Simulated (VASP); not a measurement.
# Cs2SnW3 (P1) in VASP: single point with PBE

Aim: the single point of Cs2SnW3 with PBE.

Program: VASP 6.6.1. These are calculated values, not measurements. Logs are shortened: lines on timing, memory, paths and dates and some standing lists are left out, and cuts for length are marked.

## Step 1: The cell of the first run

The typed cell holds 6 atoms: a = 5.161 Å, b = 5.175 Å, c = 12.603 Å, α = 82.10°, β = 98.65°, γ = 120.11°.

## Step 2: Single point, PBE

The input, INCAR:

```
SYSTEM = Cs2SnW3
ALGO = Fast ; EDIFF = 1E-7
ENCUT = 520 ; GGA = PE
ISIF = 2 ; ISMEAR = 0
LASPH = .TRUE. ; LCHARG = .TRUE.
LELF = .TRUE. ; LREAL = .FALSE.
LVHAR = .TRUE. ; LWAVE = .FALSE.
NBANDS = 46 ; NELM = 80
PREC = Accurate ; SIGMA = 0.2
```

The input, KPOINTS:

```
k-points
0
G
  6 6 2
  0 0 0
```

The input, POSCAR:

```
Cs2SnW3
1.0
    5.1462446217     -0.0019936104     -0.3913816440
   -2.5741228018      4.4747725877      0.3578987915
   -0.9457618286      0.4558266640     12.5587425974
Cs Sn W
2 1 3
Direct
   -0.2002675896      0.2221447585      0.7816598271
   -0.0170258662     -0.0008681028      0.2278942826
    1.0764287507     -0.0721089150      0.5807047296
    0.5473503072     -0.0490171831      0.4700008783
    1.0461582856      0.4499895943      0.4696454948
    0.5473561123      0.4498598480      0.4700947877
```

Potentials or basis: VASP PAW PBE potentials, release 64 (Cs_sv, Sn_d, W_sv).

On the command line:

```bash
$ cat potpaw_PBE.64/Cs_sv/POTCAR potpaw_PBE.64/Sn_d/POTCAR potpaw_PBE.64/W_sv/POTCAR > POTCAR
$ mpirun -np 1 vasp_std > vasp.out
```

OUTCAR:

```text
SYSTEM = Cs2SnW3
   EDIFF = 1E-7
   ENCUT = 520
   GGA = PE
   ISIF = 2
   ISMEAR = 0
   LASPH = .TRUE.
   LREAL = .FALSE.
   NELM = 80
   PREC = Accurate

 ion  position               nearest neighbor table
   1  0.800  0.222  0.782-
   2  0.983  0.999  0.228-
   3  0.076  0.928  0.581-   6 2.92   6 2.92   4 2.92   4 2.92   5 2.93   5 2.93
   4  0.547  0.951  0.470-   5 2.57   6 2.58   5 2.59   6 2.59   3 2.92   3 2.92
   5  0.046  0.450  0.470-   4 2.57   6 2.57   4 2.59   6 2.59   3 2.93   3 2.93
   6  0.547  0.450  0.470-   5 2.57   4 2.58   5 2.59   4 2.59   3 2.92   3 2.92

  LATTYP: Found a triclinic cell.
 ALAT       =     5.1611062062
 B/A-ratio  =     0.9997309071
 C/A-ratio  =     2.4418311112
 COS(alpha) =     0.0125228419
 COS(beta)  =     0.1504124522
 COS(gamma) =     0.4972223259

  Lattice vectors:

 A1 = (  -5.1462446217,   0.0019936104,   0.3913816440)
 A2 = (  -2.5721218199,  -4.4727789773,   0.0334828525)
 A3 = (  -0.9457618286,   0.4558266640,  12.5587425974)

Analysis of symmetry for initial positions (statically):
=====================================================================
 Subroutine PRICEL returns:
 Original cell was already a primitive cell.

 Routine SETGRP: Setting up the symmetry group for a
 triclinic supercell.

 Subroutine GETGRP returns: Found  1 space group operations
 (whereof  1 operations were pure point group operations)
 out of a pool of  2 trial point group operations.

The static configuration has the point symmetry C_1 .

Analysis of symmetry for dynamics (positions and initial velocities):
=====================================================================
 Subroutine PRICEL returns:
 Original cell was already a primitive cell.

 Routine SETGRP: Setting up the symmetry group for a
 triclinic supercell.

 Subroutine GETGRP returns: Found  1 space group operations
 (whereof  1 operations were pure point group operations)
 out of a pool of  2 trial point group operations.

The dynamic configuration has the point symmetry C_1 .

 Subroutine INISYM returns: Found  1 space group operations
 (whereof  1 operations are pure point group operations),
 and found     1 'primitive' translations

----------------------------------------------------------------------------------------

                                     Primitive cell

  volume of cell :     287.1057

  direct lattice vectors                    reciprocal lattice vectors
     5.146244622 -0.001993610 -0.391381644     0.195169844  0.111419791  0.010653620
    -2.574122802  4.474772588  0.357898791    -0.000534176  0.223820721 -0.008163927
    -0.945761829  0.455826664 12.558742597     0.006097511 -0.002906143  0.080190472

  length of vectors
     5.161106206  5.174726027 12.602549703     0.224986972  0.223970199  0.080474450

  position of ions in fractional coordinates (direct lattice)
     0.799732410  0.222144759  0.781659827
     0.982974134  0.999131897  0.227894283
     0.076428751  0.927891085  0.580704730
     0.547350307  0.950982817  0.470000878
     0.046158286  0.449989594  0.469645495
     0.547356112  0.449859848  0.470094788

  ion indices of the primitive-cell ions
   primitive index   ion index
                 1           1
                 2           2
                 3           3
                 4           4
                 5           5
                 6           6

----------------------------------------------------------------------------------------

 KPOINTS: k-points

Automatic generation of k-mesh.
 Grid dimensions read from file:
 generate k-points for:    6    6    2

 Generating k-lattice:

  Cartesian coordinates                     Fractional coordinates (reciprocal lattice)
     0.032528307  0.018569965  0.001775603     0.166666667 -0.000000000  0.000000000
    -0.000089029  0.037303453 -0.001360654     0.000000000  0.166666667 -0.000000000
     0.003048756 -0.001453072  0.040095236     0.000000000 -0.000000000  0.500000000

  Length of vectors
     0.037497829  0.037328366  0.040237225

  Shift w.r.t. Gamma in fractional coordinates (k-lattice)
     0.000000000  0.000000000  0.000000000

 Subroutine IBZKPT returns following result:
 ===========================================

 Found     40 irreducible k-points:

 Following reciprocal coordinates:
            Coordinates               Weight
  0.000000  0.000000  0.000000      1.000000
  0.166667  0.000000  0.000000      2.000000
  0.333333  0.000000  0.000000      2.000000
  0.500000  0.000000  0.000000      1.000000
 -0.000000  0.166667 -0.000000      2.000000
  0.166667  0.166667  0.000000      2.000000
[... 16 lines left out ...]
  0.333333 -0.000000  0.500000      2.000000
  0.500000 -0.000000  0.500000      1.000000
 [... further k-points ...]
   k-points           NKPTS =     40   k-points in BZ     NKDIM =     40   number of bands    NBANDS=     46
   number of dos      NEDOS =    301   number of ions     NIONS =      6
   total plane-waves  NPLWV = 153600
   dimension x,y,z NGX =    40 NGY =   40 NGZ =   96
   dimension x,y,z NGXF=    80 NGYF=   80 NGZF=  192
   ions per type =               2   1   3
   NGX,Y,Z   is equivalent  to a cutoff of  12.88, 12.85, 12.66 a.u.
   NGXF,Y,Z  is equivalent  to a cutoff of  25.77, 25.70, 25.33 a.u.
 SYSTEM =  Cs2SnW3
   PREC   = accura    normal or accurate (medium, high low for compatibility)
   ISTART =      0    job   : 0-new  1-cont  2-samecut
   ICHARG =      2    charge: 1-file 2-atom 10-const
   ISPIN  =      1    spin polarized calculation?
   LNONCOLLINEAR =      F non collinear calculations
   LSORBIT =      F    spin-orbit coupling
   LASPH  =      T    aspherical Exc in radial PAW
   ENCUT  =  520.0 eV  38.22 Ry    6.18 a.u.   9.60  9.62 23.43*2*pi/ulx,y,z
   NELM   =     80;   NELMIN=  2; NELMDL= -5     # of ELM steps
   EDIFF  = 0.1E-06   stopping-criterion for ELM
   LREAL  =      F    real-space projection
   EDIFFG = 0.1E-05   stopping-criterion for IOM
   NSW    =      0    number of steps for IOM
   IBRION =     -1    ionic relax: 0-MD 1-quasi-New 2-CG
   NFREE  =      0    steps in history (QN), initial steepest desc. (CG)
   ISIF   =      2    stress and relaxation
   ISYM   =      2    0-nonsym 1-usesym 2-fastsym
   POTIM  = 0.5000    time-step for ionic-motion
   TEBEG  =    0.0;   TEEND  =   0.0 temperature during run
   PSTRESS=    0.0 pullay stress
   NELECT =      74.0000    total number of electrons
   NUPDOWN=      -1.0000    fix difference up-down
   EMIN   =  10.00;   EMAX   =-10.00  energy-range for DOS
   EFERMI =   0.00;   METHOD = LEGACY
   ISMEAR =     0;   SIGMA  =   0.20  broadening in eV -4-tet -1-fermi 0-gaus
   EFERMI_NEDOS =   21; number of points for ismear=-14 and -15
   IALGO  =     68    algorithm
   IMIX   =      4    mixing-type and parameters
     AMIX     =   0.40;   BMIX     =  1.00
     AMIX_MAG =   1.60;   BMIX_MAG =  1.00
  volume/ion in A,a.u.               =      47.85       322.91
  Fermi-wavevector in a.u.,A,eV,Ry     =   1.041849  1.968809 14.768436  1.085449
  Thomas-Fermi vector in A             =   2.176488
   LORBIT       =      0    0 simple, 1 ext, 2 COOP (PROOUT), +10 PAW based schemes
   GGA     = PE    functional components
   LHFCALC =     F    Hartree Fock is set to
   AEXX    =    0.0000 exact exchange contribution
   IVDW    =     0    specifies the selected vdW correction
   LEPSILON=     F    determine dielectric tensor
   LRPA    =     F    only Hartree local field effects (RPA)
 non-spin polarized calculation
 RMM-DIIS sequential band-by-band and
 Gauss-broadening in eV      SIGMA  =   0.20
  energy-cutoff  :      520.00
  volume of cell :      287.11
 maximum number of plane-waves:      7783
 NGX is ok and might be reduce to    40
   NGX = 19   NGY = 19   NGZ = 47

 number of electron      74.0000008 magnetization

 Free energy of the ion-electron system (eV)
  ---------------------------------------------------
  ext. energy  EPLUGINS =         0.00000000
  ---------------------------------------------------
  free energy    TOTEN  =       -38.54580315 eV

  energy without entropy =      -38.43396424  energy(sigma->0) =      -38.48988370

 E-fermi :   2.6595     XC(G=0):  -7.3347

 val. band max:        2.6456276994   @ k =   0.3333   0.0000   0.0000
 cond. band min:       2.6703725155   @ k =   0.0000   0.3333   0.5000
 fundamental gap:      0.0247448161
 Fermi energy:         2.6595116429

 k-point     1 :       0.0000    0.0000    0.0000
  band No.  band energies     occupation
      1     -71.1780      2.00000
      2     -71.0017      2.00000
      3     -70.9939      2.00000
      4     -36.3968      2.00000
      5     -35.7734      2.00000
      6     -35.7642      2.00000
[... 38 lines left out ...]
     45       5.7946      0.00000
     46       6.0712      0.00000

 k-point     2 :       0.1667    0.0000    0.0000
  band No.  band energies     occupation
      1     -71.1675      2.00000
      2     -71.0047      2.00000
      3     -71.0016      2.00000
      4     -36.3060      2.00000
      5     -35.7490      2.00000
      6     -35.7080      2.00000
[... 38 lines left out ...]
     45       5.5749      0.00000
     46       5.6378      0.00000

 k-point     3 :       0.3333    0.0000    0.0000
  band No.  band energies     occupation
      1     -71.1406      2.00000
      2     -71.0321      2.00000
      3     -71.0017      2.00000
      4     -36.1037      2.00000
      5     -35.6596      2.00000
      6     -35.5279      2.00000
[... 38 lines left out ...]
     45       5.1931      0.00000
     46       5.8940      0.00000

 k-point     4 :       0.5000    0.0000    0.0000
  band No.  band energies     occupation
      1     -71.1197      2.00000
      2     -71.0532      2.00000
      3     -71.0017      2.00000
      4     -36.0072      2.00000
      5     -35.4335      2.00000
      6     -35.4086      2.00000
[... 920 lines left out ...]
     45       5.6144      0.00000
     46       5.7804      0.00000

 k-point    23 :       0.3333   -0.0000    0.5000
  band No.  band energies     occupation
      1     -71.1406      2.00000
      2     -71.0321      2.00000
      3     -71.0017      2.00000
      4     -36.1037      2.00000
      5     -35.6596      2.00000
      6     -35.5279      2.00000
[... 38 lines left out ...]
     45       5.4889      0.00000
     46       5.9373      0.00000

 k-point    24 :       0.5000   -0.0000    0.5000
  band No.  band energies     occupation
      1     -71.1197      2.00000
      2     -71.0532      2.00000
      3     -71.0017      2.00000
      4     -36.0072      2.00000
      5     -35.4335      2.00000
      6     -35.4086      2.00000
[... 38 lines left out ...]
     45       5.3622      0.00000
     46       5.5973      0.00000

 [... further k-points ...]

------------------------ aborting loop because EDIFF is reached ----------------------------------------

  FORCE on cell =-STRESS in cart. coord.  units (eV):
  Direction    XX          YY          ZZ          XY          YZ          ZX
  --------------------------------------------------------------------------------------
  -------------------------------------------------------------------------------------
  Total        0.3453939      0.2208790     -0.0143976      0.1273921     -0.0131408     -0.0166678
  in kB        1.9274510      1.2326030     -0.0803450      0.7109047     -0.0733317     -0.0930135
  external PRESSURE =       1.0265697 kB  Pullay stress =       0.0000000 kB

 VOLUME and BASIS-vectors are now :
 -----------------------------------------------------------------------------
  energy-cutoff  :      520.00
  volume of cell :      287.11
      direct lattice vectors                 reciprocal lattice vectors
     5.146244622 -0.001993610 -0.391381644     0.195169844  0.111419791  0.010653620
    -2.574122802  4.474772588  0.357898791    -0.000534176  0.223820721 -0.008163927
    -0.945761829  0.455826664 12.558742597     0.006097511 -0.002906143  0.080190472

 POSITION                                       TOTAL-FORCE (eV/Angst)
 -----------------------------------------------------------------------------------
      2.80453      1.34875      9.58317        -0.004803      0.000394     -0.000017
      2.27120      4.57281      2.83494        -0.000339     -0.001166     -0.020257
     -2.54439      4.41665      7.59510         0.001583      0.001735      0.001986
     -0.07566      4.46858      6.02875         0.001532     -0.002920      0.008414
     -1.36496      2.22759      6.04114         0.003222     -0.000111      0.001847
      1.21424      2.22621      5.85058        -0.001195      0.002069      0.008027
 -----------------------------------------------------------------------------------
    total drift:                                0.000196     -0.000273     -0.000690

  FREE ENERGIE OF THE ION-ELECTRON SYSTEM (eV)
  ---------------------------------------------------
  free  energy   TOTEN  =       -38.5458031549 eV

  energy  without entropy=      -38.4339642416  energy(sigma->0) =      -38.48988370
```

Run time: 13 min. Hardware: 1 thread of Oxide Virtual Turin-like, shared host; peak memory 0.66 GiB.

What came out:

| Quantity | Value |
| --- | --- |
| Free energy | -38.5458 eV |
| Pressure | 0.1 GPa |
| Largest force | 0.020 eV/Å |
| Band gap on the k mesh | zero (bands 37 and 38 overlap by 1.00 eV) |

Forces on the atoms (eV/Å):
```
Cs  -0.005  0.000  0.000
Cs   0.000 -0.001 -0.020
Sn   0.002  0.002  0.002
W    0.002 -0.003  0.008
W    0.003  0.000  0.002
W   -0.001  0.002  0.008
```

Stress tensor (GPa, compression positive):
```
 0.19  0.07 -0.01
 0.07  0.12 -0.01
-0.01 -0.01 -0.01
```

Caveat: spin-orbit coupling is left out, which moves the levels of the heavy elements.

The gap in the log of VASP goes by the Fermi energy; the results here count the filled bands.